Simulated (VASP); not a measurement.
# VN (Fm-3m) in VASP: a series of runs

Aim: see how the results for VN move with the level of theory and the settings. Levels: PBE, RPBE. Tasks: single point.

Program: VASP 6.6.1. These are calculated values, not measurements. Logs are shortened: lines on timing, memory, paths and dates and some standing lists are left out, and cuts for length are marked.

## 1. The cell of the first run

The structure is cubic, space group Fm-3m (No. 225). Conventional cell: a = 4.128 Å, b = 4.128 Å, c = 4.128 Å, α = 90.00°, β = 90.00°, γ = 90.00°. V (site symmetry m-3m) has 6 N at 2.06 Å within 2.7 Å. N (site symmetry m-3m) has 6 V at 2.06 Å within 2.7 Å.

## 2. Single point, PBE

INCAR

```
ALGO = Normal
EDIFF = 1E-6
ENCUT = 600
GGA = PE
GGA_COMPAT = False
ISIF = 2
ISMEAR = 0
LASPH = True
LCHARG = False
LREAL = False
LWAVE = False
NBANDS = 16
NELM = 120
PREC = Accurate
SIGMA = 0.05
```

KPOINTS

```
k-points
0
Gamma
  14 14 14
```

POSCAR

```
VN
1.0
    0.0000000000      2.0640009277      2.0640009277
    2.0640009277      0.0000000000      2.0640009277
    2.0640009277      2.0640009277      0.0000000000
V N
1 1
Direct
    0.0000000000      0.0000000000      0.0000000000
    0.5000000000      0.5000000000      0.5000000000
```

Potentials or basis: VASP PAW PBE potentials, release 64 (V_sv, N).

Launch:

```
$ cat potpaw_PBE.64/V_sv/POTCAR potpaw_PBE.64/N/POTCAR > POTCAR
$ mpirun -np 1 vasp_std > vasp.out
```

OUTCAR:

```text
EDIFF = 1E-6
   ENCUT = 600
   GGA = PE
   ISIF = 2
   ISMEAR = 0
   LASPH = True
   LREAL = False
   NELM = 120
   PREC = Accurate

 ion  position               nearest neighbor table
   1  0.000  0.000  0.000-   2 2.06   2 2.06   2 2.06   2 2.06   2 2.06   2 2.06
   2  0.500  0.500  0.500-   1 2.06   1 2.06   1 2.06   1 2.06   1 2.06   1 2.06

  LATTYP: Found a face centered cubic cell.
 ALAT       =     4.1280018554

  Lattice vectors:

 A1 = (   0.0000000000,   2.0640009277,   2.0640009277)
 A2 = (   2.0640009277,   0.0000000000,   2.0640009277)
 A3 = (   2.0640009277,   2.0640009277,   0.0000000000)

Analysis of symmetry for initial positions (statically):
=====================================================================
 Subroutine PRICEL returns:
 Original cell was already a primitive cell.

 Routine SETGRP: Setting up the symmetry group for a
 face centered cubic supercell.

 Subroutine GETGRP returns: Found 48 space group operations
 (whereof 48 operations were pure point group operations)
 out of a pool of 48 trial point group operations.

The static configuration has the point symmetry O_h .

Analysis of symmetry for dynamics (positions and initial velocities):
=====================================================================
 Subroutine PRICEL returns:
 Original cell was already a primitive cell.

 Routine SETGRP: Setting up the symmetry group for a
 face centered cubic supercell.

 Subroutine GETGRP returns: Found 48 space group operations
 (whereof 48 operations were pure point group operations)
 out of a pool of 48 trial point group operations.

The dynamic configuration has the point symmetry O_h .

 Subroutine INISYM returns: Found 48 space group operations
 (whereof 48 operations are pure point group operations),
 and found     1 'primitive' translations

----------------------------------------------------------------------------------------

                                     Primitive cell

  volume of cell :      17.5857

  direct lattice vectors                    reciprocal lattice vectors
     0.000000000  2.064000928  2.064000928    -0.242247953  0.242247953  0.242247953
     2.064000928  0.000000000  2.064000928     0.242247953 -0.242247953  0.242247953
     2.064000928  2.064000928  0.000000000     0.242247953  0.242247953 -0.242247953

  length of vectors
     2.918938105  2.918938105  2.918938105     0.419585763  0.419585763  0.419585763

  position of ions in fractional coordinates (direct lattice)
     0.000000000  0.000000000  0.000000000
     0.500000000  0.500000000  0.500000000

  ion indices of the primitive-cell ions
   primitive index   ion index
                 1           1
                 2           2

----------------------------------------------------------------------------------------

 KPOINTS: k-points

Automatic generation of k-mesh.
 Grid dimensions read from file:
 generate k-points for:   14   14   14

 Generating k-lattice:

  Cartesian coordinates                     Fractional coordinates (reciprocal lattice)
    -0.017303425  0.017303425  0.017303425     0.071428571  0.000000000  0.000000000
     0.017303425 -0.017303425  0.017303425     0.000000000  0.071428571  0.000000000
     0.017303425  0.017303425 -0.017303425     0.000000000  0.000000000  0.071428571

  Length of vectors
     0.029970412  0.029970412  0.029970412

  Shift w.r.t. Gamma in fractional coordinates (k-lattice)
     0.000000000  0.000000000  0.000000000

 Subroutine IBZKPT returns following result:
 ===========================================

 Found    104 irreducible k-points:

 Following reciprocal coordinates:
            Coordinates               Weight
  0.000000  0.000000  0.000000      1.000000
  0.071429  0.000000  0.000000      8.000000
  0.142857  0.000000  0.000000      8.000000
  0.214286  0.000000  0.000000      8.000000
  0.285714  0.000000  0.000000      8.000000
  0.357143  0.000000  0.000000      8.000000
[... 16 lines left out ...]
  0.214286  0.142857  0.000000     24.000000
  0.285714  0.142857  0.000000     24.000000
 [... further k-points ...]
   k-points           NKPTS =    104   k-points in BZ     NKDIM =    104   number of bands    NBANDS=     16
   number of dos      NEDOS =    301   number of ions     NIONS =      2
   total plane-waves  NPLWV =  13824
   dimension x,y,z NGX =    24 NGY =   24 NGZ =   24
   dimension x,y,z NGXF=    48 NGYF=   48 NGZF=   48
   ions per type =               1   1
   NGX,Y,Z   is equivalent  to a cutoff of  13.67, 13.67, 13.67 a.u.
   NGXF,Y,Z  is equivalent  to a cutoff of  27.34, 27.34, 27.34 a.u.
 SYSTEM =  unknown system
   PREC   = accura    normal or accurate (medium, high low for compatibility)
   ISTART =      0    job   : 0-new  1-cont  2-samecut
   ICHARG =      2    charge: 1-file 2-atom 10-const
   ISPIN  =      1    spin polarized calculation?
   LNONCOLLINEAR =      F non collinear calculations
   LSORBIT =      F    spin-orbit coupling
   LASPH  =      T    aspherical Exc in radial PAW
   ENCUT  =  600.0 eV  44.10 Ry    6.64 a.u.   5.83  5.83  5.83*2*pi/ulx,y,z
   NELM   =    120;   NELMIN=  2; NELMDL= -5     # of ELM steps
   EDIFF  = 0.1E-05   stopping-criterion for ELM
   LREAL  =      F    real-space projection
   EDIFFG = 0.1E-04   stopping-criterion for IOM
   NSW    =      0    number of steps for IOM
   IBRION =     -1    ionic relax: 0-MD 1-quasi-New 2-CG
   NFREE  =      0    steps in history (QN), initial steepest desc. (CG)
   ISIF   =      2    stress and relaxation
   ISYM   =      2    0-nonsym 1-usesym 2-fastsym
   POTIM  = 0.5000    time-step for ionic-motion
   TEBEG  =    0.0;   TEEND  =   0.0 temperature during run
   PSTRESS=    0.0 pullay stress
   NELECT =      18.0000    total number of electrons
   NUPDOWN=      -1.0000    fix difference up-down
   EMIN   =  10.00;   EMAX   =-10.00  energy-range for DOS
   EFERMI =   0.00;   METHOD = LEGACY
   ISMEAR =     0;   SIGMA  =   0.05  broadening in eV -4-tet -1-fermi 0-gaus
   EFERMI_NEDOS =   21; number of points for ismear=-14 and -15
   IALGO  =     38    algorithm
   IMIX   =      4    mixing-type and parameters
     AMIX     =   0.40;   BMIX     =  1.00
     AMIX_MAG =   1.60;   BMIX_MAG =  1.00
  volume/ion in A,a.u.               =       8.79        59.34
  Fermi-wavevector in a.u.,A,eV,Ry     =   1.649855  3.117774 37.035352  2.722022
  Thomas-Fermi vector in A             =   2.738904
   LORBIT       =      0    0 simple, 1 ext, 2 COOP (PROOUT), +10 PAW based schemes
   GGA     = PE    functional components
   LHFCALC =     F    Hartree Fock is set to
   AEXX    =    0.0000 exact exchange contribution
   IVDW    =     0    specifies the selected vdW correction
   LEPSILON=     F    determine dielectric tensor
   LRPA    =     F    only Hartree local field effects (RPA)
 non-spin polarized calculation
 Gauss-broadening in eV      SIGMA  =   0.05
  energy-cutoff  :      600.00
  volume of cell :       17.59
 maximum number of plane-waves:       598
   NGX = 11   NGY = 11   NGZ = 11

 number of electron      18.0000004 magnetization

 Free energy of the ion-electron system (eV)
  ---------------------------------------------------
  ext. energy  EPLUGINS =         0.00000000
  ---------------------------------------------------
  free energy    TOTEN  =       -19.30100561 eV

  energy without entropy =      -19.29902637  energy(sigma->0) =      -19.30001599

 E-fermi :  11.8996     XC(G=0): -13.5779

 val. band max:       11.8877963434   @ k =  -0.2857   0.3571   0.0714
 cond. band min:      11.9210629488   @ k =   0.2857   0.2143   0.0714
 fundamental gap:      0.0332666054
 Fermi energy:        11.8995629021

 k-point     1 :       0.0000    0.0000    0.0000
  band No.  band energies     occupation
      1     -53.5446      2.00000
      2     -27.1809      2.00000
      3     -27.1809      2.00000
      4     -27.1809      2.00000
      5      -6.0398      2.00000
      6       9.6729      2.00000
[... 8 lines left out ...]
     15      25.9136      0.00000
     16      31.6946      0.00000

 k-point     2 :       0.0714    0.0000    0.0000
  band No.  band energies     occupation
      1     -53.5411      2.00000
      2     -27.2057      2.00000
      3     -27.1832      2.00000
      4     -27.1832      2.00000
      5      -5.9364      2.00000
      6       8.9494      2.00000
[... 8 lines left out ...]
     15      25.8752      0.00000
     16      31.5753      0.00000

 k-point     3 :       0.1429    0.0000    0.0000
  band No.  band energies     occupation
      1     -53.5312      2.00000
      2     -27.2744      2.00000
      3     -27.1896      2.00000
      4     -27.1896      2.00000
      5      -5.6367      2.00000
      6       7.7560      2.00000
[... 8 lines left out ...]
     15      25.6237      0.00000
     16      31.1132      0.00000

 k-point     4 :       0.2143    0.0000    0.0000
  band No.  band energies     occupation
      1     -53.5169      2.00000
      2     -27.3725      2.00000
      3     -27.1989      2.00000
      4     -27.1989      2.00000
      5      -5.1737      2.00000
      6       6.4554      2.00000
[... 8 lines left out ...]
     15      25.1364      0.00000
     16      30.1736      0.00000
[... 324 lines left out ...]
 k-point    22 :       0.1429    0.1429    0.0000
  band No.  band energies     occupation
      1     -53.5268      2.00000
      2     -27.2673      2.00000
      3     -27.2110      2.00000
      4     -27.2110      2.00000
      5      -5.5344      2.00000
      6       6.8822      2.00000
[... 8 lines left out ...]
     15      25.8433      0.00000
     16      30.5208      0.00000

 k-point    23 :       0.2143    0.1429    0.0000
  band No.  band energies     occupation
      1     -53.5161      2.00000
      2     -27.3299      2.00000
      3     -27.2253      2.00000
      4     -27.2202      2.00000
      5      -5.2313      2.00000
      6       6.1360      2.00000
[... 8 lines left out ...]
     15      25.6378      0.00000
     16      29.8966      0.00000

 k-point    24 :       0.2857    0.1429    0.0000
  band No.  band energies     occupation
      1     -53.5022      2.00000
      2     -27.4173      2.00000
      3     -27.2384      2.00000
      4     -27.2304      2.00000
      5      -4.8056      2.00000
      6       5.4069      2.00000
[... 8 lines left out ...]
     15      25.1569      0.00000
     16      28.6661      0.00000

 [... further k-points ...]
[... 5 lines left out ...]
  --------------------------------------------------------------------------------------
  -------------------------------------------------------------------------------------
  Total       -0.2145687     -0.2145687     -0.2145687     -0.0000000      0.0000000     -0.0000000
  in kB      -19.5486731    -19.5486731    -19.5486731     -0.0000000      0.0000000     -0.0000000
  external PRESSURE =     -19.5486731 kB  Pullay stress =       0.0000000 kB

 VOLUME and BASIS-vectors are now :
 -----------------------------------------------------------------------------
  energy-cutoff  :      600.00
  volume of cell :       17.59
      direct lattice vectors                 reciprocal lattice vectors
     0.000000000  2.064000928  2.064000928    -0.242247953  0.242247953  0.242247953
     2.064000928  0.000000000  2.064000928     0.242247953 -0.242247953  0.242247953
     2.064000928  2.064000928  0.000000000     0.242247953  0.242247953 -0.242247953

 POSITION                                       TOTAL-FORCE (eV/Angst)
 -----------------------------------------------------------------------------------
      0.00000      0.00000      0.00000         0.000000     -0.000000     -0.000000
      2.06400      2.06400      2.06400        -0.000000      0.000000      0.000000
 -----------------------------------------------------------------------------------
    total drift:                                0.000000     -0.000000     -0.000000

  FREE ENERGIE OF THE ION-ELECTRON SYSTEM (eV)
  ---------------------------------------------------
  free  energy   TOTEN  =       -19.3010056067 eV

  energy  without entropy=      -19.2990263653  energy(sigma->0) =      -19.30001599
```

It took 34 s on 1 thread of AMD EPYC 7R32 (Zen 2), shared host; peak memory 0.13 GiB.

What came out:

```
Free energy            : -19.3010 eV
Pressure               : -2.0 GPa
Band gap on the k mesh : zero (bands 9 and 10 overlap by 2.11 eV)
```

Caveat: the run has no spin polarisation. With open d or f shells a metallic result of PBE can be an artefact of self-interaction; +U or a hybrid may open a gap.

## 3. Single point, RPBE

INCAR

```
SYSTEM = VN
PREC     = Accurate       ! precision mode
ENCUT    = 600            ! plane-wave cutoff, eV
EDIFF    = 1E-6           ! SCF threshold, eV
ISMEAR   = 0              ! smearing method
SIGMA    = 0.05           ! smearing width, eV
LREAL    = .False.        ! projectors in reciprocal space
LASPH    = .True.         ! aspherical terms in the spheres
NELM     = 120            ! most SCF steps
ALGO     = Normal         ! electronic algorithm
ISIF     = 2              ! what is computed and relaxed
LWAVE    = .False.        ! write WAVECAR
LCHARG   = .False.        ! write CHGCAR
GGA      = RP             ! functional
NBANDS   = 16             ! bands
GGA_COMPAT= .False.
```

KPOINTS

```
Automatic mesh
0
Gamma
  14 14 14
  0 0 0
```

POSCAR is that of step 2.

Potentials or basis: VASP PAW PBE potentials, release 64 (V_sv, N).

Launch:

```
$ cat potpaw_PBE.64/V_sv/POTCAR potpaw_PBE.64/N/POTCAR > POTCAR
$ mpirun -np 1 vasp_std > vasp.out
```

It took 31 s on 1 thread of AMD EPYC 7R32 (Zen 2), shared host; peak memory 0.13 GiB.

The run converged. Its results:

```
Free energy            : -18.2769 eV
Pressure               : 3.9 GPa
Band gap on the k mesh : zero (bands 9 and 10 overlap by 2.10 eV)
```

Levels at points of the mesh, in eV from the Fermi level:
| k point | band 7 | band 8 | band 9 | band 10 | band 11 | band 12 |
| --- | --- | --- | --- | --- | --- | --- |
| (0.00, 0.00, 0.00) | -2.24 | -2.24 | -1.53 | -1.53 | -1.53 | -0.47 |
| (0.50, 0.00, 0.00) | -6.07 | -6.07 | 0.57 | 0.57 | 1.44 | 4.96 |
| (0.50, 0.50, 0.00) | -3.79 | -3.67 | -3.67 | 0.50 | 1.18 | 1.18 |

Caveat: the cell stands under pressure; the PAW data sets were made with another functional, which shifts forces and pressure a little; the run has no spin polarisation. With open d or f shells a metallic result of RPBE can be an artefact of self-interaction; +U or a hybrid may open a gap.

The gap in the log of VASP goes by the Fermi energy; the results here count the filled bands.